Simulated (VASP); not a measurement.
# SiGe (Pmma) in VASP: further runs, part 2 of 2

VASP 6.6.1.

## (3) Single point, PBE

Input file INCAR:

```
ALGO = Normal
EDIFF = 1E-6
ENCUT = 500
GGA = PE
GGA_COMPAT = False
ISIF = 2
ISMEAR = 1
LASPH = True
LCHARG = True
LELF = True
LREAL = False
LVHAR = True
LWAVE = False
NBANDS = 26
NELM = 120
PREC = Accurate
SIGMA = 0.5
```

Input file KPOINTS:

```
k-points
0
Gamma
  4 4 4
```

Input file POSCAR:

```
SiGe
1.0
    3.9252813522      0.0000000000      0.0000000000
    0.0000000000      3.9305886222      0.0000000000
    0.0000000000      0.0000000000      5.5368564565
Si Ge
2 2
Direct
    0.7500000000      0.0000000000      0.8799877307
    0.2500000000      0.0000000000      0.1200122693
    0.2500000000      0.5000000000      0.3693836835
    0.7500000000      0.5000000000      0.6306163165
```

Potentials or basis: VASP PAW PBE potentials, release 64 (Si, Ge_d).

Run with:

```bash
$ cat potpaw_PBE.64/Si/POTCAR potpaw_PBE.64/Ge_d/POTCAR > POTCAR
$ mpirun -np 1 vasp_std > vasp.out
```

OUTCAR:

```text
EDIFF = 1E-6
   ENCUT = 500
   GGA = PE
   ISIF = 2
   ISMEAR = 1
   LASPH = True
   LREAL = False
   NELM = 120
   PREC = Accurate

 ion  position               nearest neighbor table
   1  0.750  0.000  0.880-   2 2.37   2 2.37   4 2.40   4 2.40
   2  0.250  0.000  0.120-   1 2.37   1 2.37   3 2.40   3 2.40
   3  0.250  0.500  0.369-   2 2.40   2 2.40   4 2.44   4 2.44
   4  0.750  0.500  0.631-   1 2.40   1 2.40   3 2.44   3 2.44

  LATTYP: Found a simple orthorhombic cell.
 ALAT       =     3.9252813522
 B/A-ratio  =     1.0013520738
 C/A-ratio  =     1.4105629533

  Lattice vectors:

 A1 = (   3.9252813522,   0.0000000000,   0.0000000000)
 A2 = (   0.0000000000,   3.9305886222,   0.0000000000)
 A3 = (   0.0000000000,   0.0000000000,   5.5368564565)

Analysis of symmetry for initial positions (statically):
=====================================================================
 Subroutine PRICEL returns:
 Original cell was already a primitive cell.

 Routine SETGRP: Setting up the symmetry group for a
 simple orthorhombic supercell.

 Subroutine GETGRP returns: Found  8 space group operations
 (whereof  4 operations were pure point group operations)
 out of a pool of  8 trial point group operations.

The static configuration has the point symmetry C_2h.
 The point group associated with its full space group is D_2h.

Analysis of symmetry for dynamics (positions and initial velocities):
=====================================================================
 Subroutine PRICEL returns:
 Original cell was already a primitive cell.

 Routine SETGRP: Setting up the symmetry group for a
 simple orthorhombic supercell.

 Subroutine GETGRP returns: Found  8 space group operations
 (whereof  4 operations were pure point group operations)
 out of a pool of  8 trial point group operations.

The dynamic configuration has the point symmetry C_2h.
 The point group associated with its full space group is D_2h.

 Subroutine INISYM returns: Found  8 space group operations
 (whereof  4 operations are pure point group operations),
 and found     1 'primitive' translations

----------------------------------------------------------------------------------------

                                     Primitive cell

  volume of cell :      85.4263

  direct lattice vectors                    reciprocal lattice vectors
     3.925281352  0.000000000  0.000000000     0.254758808  0.000000000  0.000000000
     0.000000000  3.930588622  0.000000000     0.000000000  0.254414821  0.000000000
     0.000000000  0.000000000  5.536856456     0.000000000  0.000000000  0.180607897

  length of vectors
     3.925281352  3.930588622  5.536856456     0.254758808  0.254414821  0.180607897

  position of ions in fractional coordinates (direct lattice)
     0.750000000  0.000000000  0.879987731
     0.250000000  0.000000000  0.120012269
     0.250000000  0.500000000  0.369383683
     0.750000000  0.500000000  0.630616317

  ion indices of the primitive-cell ions
   primitive index   ion index
                 1           1
[... 23 lines left out ...]
     0.000000000  0.000000000  0.000000000

 Subroutine IBZKPT returns following result:
 ===========================================

 Found     27 irreducible k-points:

 Following reciprocal coordinates:
            Coordinates               Weight
  0.000000  0.000000  0.000000      1.000000
  0.250000  0.000000  0.000000      2.000000
  0.500000  0.000000  0.000000      1.000000
  0.000000  0.250000  0.000000      2.000000
  0.250000  0.250000  0.000000      4.000000
  0.500000  0.250000  0.000000      2.000000
[... 16 lines left out ...]
  0.250000  0.250000  0.500000      4.000000
  0.500000  0.250000  0.500000      2.000000
 [... further k-points ...]
   k-points           NKPTS =     27   k-points in BZ     NKDIM =     27   number of bands    NBANDS=     26
   number of dos      NEDOS =    301   number of ions     NIONS =      4
   total plane-waves  NPLWV =  36000
   dimension x,y,z NGX =    30 NGY =   30 NGZ =   40
   dimension x,y,z NGXF=    60 NGYF=   60 NGZF=   80
   ions per type =               2   2
   NGX,Y,Z   is equivalent  to a cutoff of  12.71, 12.69, 12.01 a.u.
   NGXF,Y,Z  is equivalent  to a cutoff of  25.41, 25.38, 24.02 a.u.
 SYSTEM =  unknown system
   PREC   = accura    normal or accurate (medium, high low for compatibility)
   ISTART =      0    job   : 0-new  1-cont  2-samecut
   ICHARG =      2    charge: 1-file 2-atom 10-const
   ISPIN  =      1    spin polarized calculation?
   LNONCOLLINEAR =      F non collinear calculations
   LSORBIT =      F    spin-orbit coupling
   LASPH  =      T    aspherical Exc in radial PAW
   ENCUT  =  500.0 eV  36.75 Ry    6.06 a.u.   7.16  7.17 10.09*2*pi/ulx,y,z
   NELM   =    120;   NELMIN=  2; NELMDL= -5     # of ELM steps
   EDIFF  = 0.1E-05   stopping-criterion for ELM
   LREAL  =      F    real-space projection
   EDIFFG = 0.1E-04   stopping-criterion for IOM
   NSW    =      0    number of steps for IOM
   IBRION =     -1    ionic relax: 0-MD 1-quasi-New 2-CG
   NFREE  =      0    steps in history (QN), initial steepest desc. (CG)
   ISIF   =      2    stress and relaxation
   ISYM   =      2    0-nonsym 1-usesym 2-fastsym
   POTIM  = 0.5000    time-step for ionic-motion
   TEBEG  =    0.0;   TEEND  =   0.0 temperature during run
   PSTRESS=    0.0 pullay stress
   NELECT =      36.0000    total number of electrons
   NUPDOWN=      -1.0000    fix difference up-down
   EMIN   =  10.00;   EMAX   =-10.00  energy-range for DOS
   EFERMI =   0.00;   METHOD = LEGACY
   ISMEAR =     1;   SIGMA  =   0.50  broadening in eV -4-tet -1-fermi 0-gaus
   EFERMI_NEDOS =   21; number of points for ismear=-14 and -15
   IALGO  =     38    algorithm
   IMIX   =      4    mixing-type and parameters
     AMIX     =   0.40;   BMIX     =  1.00
     AMIX_MAG =   1.60;   BMIX_MAG =  1.00
  volume/ion in A,a.u.               =      21.36       144.12
  Fermi-wavevector in a.u.,A,eV,Ry     =   1.227378  2.319409 20.496599  1.506458
  Thomas-Fermi vector in A             =   2.362344
   LORBIT       =      0    0 simple, 1 ext, 2 COOP (PROOUT), +10 PAW based schemes
   GGA     = PE    functional components
   LHFCALC =     F    Hartree Fock is set to
   AEXX    =    0.0000 exact exchange contribution
   IVDW    =     0    specifies the selected vdW correction
   LEPSILON=     F    determine dielectric tensor
   LRPA    =     F    only Hartree local field effects (RPA)
 non-spin polarized calculation
 Methfessel and Paxton  Order N= 1 SIGMA  =   0.50
  energy-cutoff  :      500.00
  volume of cell :       85.43
 maximum number of plane-waves:      2212
 NGX is ok and might be reduce to    30
   NGX = 15   NGY = 15   NGZ = 21

 number of electron      36.0000026 magnetization

 Free energy of the ion-electron system (eV)
  ---------------------------------------------------
  ext. energy  EPLUGINS =         0.00000000
  ---------------------------------------------------
  free energy    TOTEN  =       -19.64163066 eV

  energy without entropy =      -19.65607321  energy(sigma->0) =      -19.64644484

 E-fermi :   5.5865     XC(G=0):  -9.6735

 val. band max:        5.4193626867   @ k =   0.0000   0.0000   0.0000
 cond. band min:       5.7926980595   @ k =   0.0000   0.5000   0.5000
 fundamental gap:      0.3733353727
 Fermi energy:         5.5865143096

 k-point     1 :       0.0000    0.0000    0.0000
  band No.  band energies     occupation
      1     -19.1671      2.00000
      2     -19.0760      2.00000
      3     -19.0699      2.00000
      4     -19.0304      2.00000
      5     -19.0235      2.00000
      6     -18.9738      2.00000
[... 685 lines left out ...]
     25      12.5688     -0.00000
     26      12.5764     -0.00000

 [... further k-points ...]

------------------------ aborting loop because EDIFF is reached ----------------------------------------

  FORCE on cell =-STRESS in cart. coord.  units (eV):
  Direction    XX          YY          ZZ          XY          YZ          ZX
  --------------------------------------------------------------------------------------
  -------------------------------------------------------------------------------------
  Total        1.3841934      1.3333635      0.7212849      0.0000000      0.0000000      0.0000000
  in kB       25.9606583     25.0073407     13.5277561      0.0000000      0.0000000      0.0000000
  external PRESSURE =      21.4985850 kB  Pullay stress =       0.0000000 kB

 VOLUME and BASIS-vectors are now :
 -----------------------------------------------------------------------------
  energy-cutoff  :      500.00
  volume of cell :       85.43
      direct lattice vectors                 reciprocal lattice vectors
     3.925281352  0.000000000  0.000000000     0.254758808  0.000000000  0.000000000
     0.000000000  3.930588622  0.000000000     0.000000000  0.254414821  0.000000000
     0.000000000  0.000000000  5.536856456     0.000000000  0.000000000  0.180607897

 POSITION                                       TOTAL-FORCE (eV/Angst)
 -----------------------------------------------------------------------------------
      2.94396      0.00000      4.87237         0.000000      0.000000      0.100800
      0.98132      0.00000      0.66449        -0.000000     -0.000000     -0.100800
      0.98132      1.96529      2.04522        -0.000000     -0.000000     -0.101865
      2.94396      1.96529      3.49163         0.000000     -0.000000      0.101865
 -----------------------------------------------------------------------------------
    total drift:                                0.000000     -0.000000     -0.000000

  FREE ENERGIE OF THE ION-ELECTRON SYSTEM (eV)
  ---------------------------------------------------
  free  energy   TOTEN  =       -19.6416306576 eV

  energy  without entropy=      -19.6560732099  energy(sigma->0) =      -19.64644484
```

It took 49 s on 1 thread of Intel Xeon 8481C, shared host; peak memory 0.21 GiB.

What came out:

```yaml
Free_energy: -19.6416 eV
Pressure: 2.1 GPa
Largest_force: 0.102 eV/Å
Band_gap_on_the_k_mesh: 0.37 eV (least direct gap 0.58 eV)
```

Forces in eV/Å, atoms in the order of the input:
```
Si   0.000  0.000  0.101
Si   0.000  0.000 -0.101
Ge   0.000  0.000 -0.102
Ge   0.000  0.000  0.102
```

Levels at points of the mesh, in eV from the valence-band top:
| k point | band 16 | band 17 | band 18 | band 19 | band 20 | band 21 |
| --- | --- | --- | --- | --- | --- | --- |
| (0.00, 0.00, 0.00) | -0.11 | -0.06 | 0.00 | 0.58 | 0.77 | 1.64 |
| (0.50, 0.00, 0.00) | -3.83 | -1.49 | -1.49 | 2.19 | 2.19 | 4.59 |
| (0.00, 0.50, 0.00) | -3.76 | -1.76 | -1.19 | 1.86 | 2.55 | 4.52 |
| (0.50, 0.50, 0.00) | -3.07 | -2.93 | -2.93 | 0.41 | 0.41 | 1.02 |
| (0.00, 0.00, 0.50) | -2.06 | -2.00 | -1.75 | 0.73 | 1.24 | 2.93 |
| (0.50, 0.00, 0.50) | -1.38 | -1.33 | -1.33 | 0.80 | 0.80 | 3.45 |
| (0.00, 0.50, 0.50) | -1.39 | -1.29 | -1.01 | 0.37 | 1.24 | 3.11 |
| (0.50, 0.50, 0.50) | -3.95 | -3.88 | -3.88 | 4.26 | 4.26 | 4.47 |

Caveat: semilocal functionals underestimate gaps, and a narrow one can read as zero.

## (4) Single point, PBE

Input file INCAR:

```
SYSTEM = SiGe
PREC = Accurate ; ENCUT = 500
EDIFF = 1E-6 ; ISMEAR = 1
SIGMA = 0.2 ; LREAL = .False.
LASPH = .True. ; NELM = 120
ALGO = Normal ; ISIF = 2
LWAVE = .False. ; LCHARG = .False.
GGA = PE ; NBANDS = 26
GGA_COMPAT = .False.
```

Input file KPOINTS:

```
regular mesh
0
Gamma
  4 4 4
  0 0 0
```

POSCAR is that of step 3.

Run with:

```bash
$ cat potpaw_PBE.64/Si/POTCAR potpaw_PBE.64/Ge_d/POTCAR > POTCAR
$ mpirun -np 1 vasp_std > vasp.out
```

Wall time 39 s (1 thread of Intel Xeon 8481C, shared host); peak memory 0.21 GiB.

It converged, with:

```
Free energy            : -19.6463 eV
Pressure               : 2.2 GPa
Largest force          : 0.088 eV/Å
Band gap on the k mesh : 0.37 eV (least direct gap 0.58 eV)
```

Forces on the atoms (eV/Å):
```
Si   0.000  0.000  0.086
Si   0.000  0.000 -0.086
Ge   0.000  0.000 -0.088
Ge   0.000  0.000  0.088
```

Stress tensor (GPa, compression positive):
```
2.56 0.00 0.00
0.00 2.61 0.00
0.00 0.00 1.38
```

Levels at points of the mesh, in eV from the valence-band top:
```
           k point  band 14  band 15  band 16  band 17  band 18  band 19  band 20  band 21  band 22  band 23
(0.00, 0.00, 0.00)    -3.05    -3.04    -0.11    -0.06     0.00     0.58     0.77     1.64     2.49     2.50
(0.50, 0.00, 0.00)    -6.00    -3.83    -3.83    -1.49    -1.49     2.19     2.19     4.59     4.59     5.07
(0.00, 0.50, 0.00)    -5.62    -3.91    -3.76    -1.76    -1.20     1.86     2.55     4.53     4.93     4.99
(0.50, 0.50, 0.00)    -8.04    -3.06    -3.06    -2.93    -2.93     0.41     0.41     1.02     1.02     9.40
(0.00, 0.00, 0.50)    -3.75    -2.27    -2.06    -2.00    -1.75     0.73     1.24     2.93     3.13     5.41
(0.50, 0.00, 0.50)    -7.27    -1.38    -1.38    -1.33    -1.33     0.80     0.80     3.45     3.45     3.50
(0.00, 0.50, 0.50)    -7.00    -1.69    -1.39    -1.29    -1.01     0.37     1.24     3.11     3.34     3.58
(0.50, 0.50, 0.50)    -7.91    -3.95    -3.95    -3.88    -3.88     4.26     4.26     4.47     4.47     4.68
```

Caveat: semilocal functionals underestimate gaps, and a narrow one can read as zero. A k mesh can miss the band edges.

## (5) The runs side by side

```csv
smearing,gap on the mesh (eV),pressure (GPa),largest force (eV/Å)
gaussian 0.01 eV,0.37,2.1,0.09
methfessel-paxton 0.5 eV,0.37,2.1,0.10
methfessel-paxton 0.2 eV,0.37,2.2,0.09
```

Alike in all rows: task single point; level PBE; potentials or basis VASP PAW PBE potentials, release 64 (Si, Ge_d); no spin polarisation; cell as given; k mesh 4 × 4 × 4; cutoff (eV) 500.

Caveats: semilocal functionals underestimate gaps, and a narrow one can read as zero.

Absolute energies hang on the potentials; compare differences alone.
